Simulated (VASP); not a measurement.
Set up this calculation in VASP 6.6.1, as the native input.

* Task: single point
* Functional: r2SCAN
* Potentials or basis: VASP PAW PBE potentials, release 64 (Zn, Se)
* Cutoff: 520 eV
* k mesh: 8 × 8 × 8
* Occupations: gaussian, width 0.01 eV
* Spin: no spin polarisation
* Dipole correction: no
* Further INCAR settings: ALGO = Normal; EDIFF = 1e-07; NBANDS = 16

ZnSe:

```
CELL_PARAMETERS angstrom
2.81877 2.81877 0.00000
-2.81877 2.81877 0.00000
0.00000 2.81877 2.84893
ATOMIC_POSITIONS crystal
Zn 0.00000 0.00000 0.00000
Se 0.75000 0.25000 0.50000
```

This cell differs from its parent crystal: film at in-plane strain -0.005.

The input as run:

POSCAR

```
ZnSe
1.0
    2.8187651083      2.8187651083      0.0000000000
   -2.8187651083      2.8187651083      0.0000000000
    0.0000000000      2.8187651083      2.8489307904
Zn Se
1 1
Direct
    0.0000000000      0.0000000000      0.0000000000
    0.7500000000      0.2500000000      0.5000000000
```

INCAR.step1

```
SYSTEM = ZnSe
PREC     = Accurate       ! precision mode
ENCUT    = 520            ! plane-wave cutoff, eV
ISMEAR   = 0              ! smearing method
SIGMA    = 0.01           ! smearing width, eV
LREAL    = .FALSE.        ! projectors in reciprocal space
LASPH    = .TRUE.         ! aspherical terms in the spheres
NELM     = 80             ! most SCF steps
NBANDS   = 16             ! bands
GGA      = PE             ! functional
ALGO     = Normal         ! electronic algorithm
EDIFF    = 1E-4           ! SCF threshold, eV
LWAVE    = .TRUE.         ! write WAVECAR
LCHARG   = .FALSE.        ! write CHGCAR
```

INCAR.step2

```
SYSTEM = ZnSe
PREC     = Accurate       ! precision mode
ENCUT    = 520            ! plane-wave cutoff, eV
EDIFF    = 1E-7           ! SCF threshold, eV
ISMEAR   = 0              ! smearing method
SIGMA    = 0.01           ! smearing width, eV
LREAL    = .FALSE.        ! projectors in reciprocal space
LASPH    = .TRUE.         ! aspherical terms in the spheres
NELM     = 80             ! most SCF steps
ALGO     = Normal         ! electronic algorithm
ISIF     = 2              ! what is computed and relaxed
LWAVE    = .FALSE.        ! write WAVECAR
LCHARG   = .FALSE.        ! write CHGCAR
METAGGA  = R2SCAN         ! meta-GGA
LMIXTAU  = .TRUE.       
NBANDS   = 16             ! bands
ISTART   = 1
```

KPOINTS

```
regular mesh
0
G
  8 8 8
  0 0 0
```

Potentials or basis: VASP PAW PBE potentials, release 64 (Zn, Se).

Run with:

```bash
$ cat potpaw_PBE.64/Zn/POTCAR potpaw_PBE.64/Se/POTCAR > POTCAR
$ cp INCAR.step1 INCAR
$ mpirun -np 1 vasp_std > vasp.out
$ cp INCAR.step2 INCAR
$ mpirun -np 1 vasp_std > vasp.out
```

Results of the run:

```json
{"Pressure": "0.4 GPa", "Band gap on the k mesh": "1.88 eV"}
```

Caveat: the cell differs from its parent crystal (film at in-plane strain -0.005); the PAW data sets were made with another functional, which shifts forces and pressure a little.

Wall time 4.1 min on 1 thread of Intel(R) Xeon(R) Platinum 8259CL CPU @ 2.50GHz (Skylake/Cascade Lake), on a shared host, peak memory 0.19 GiB.
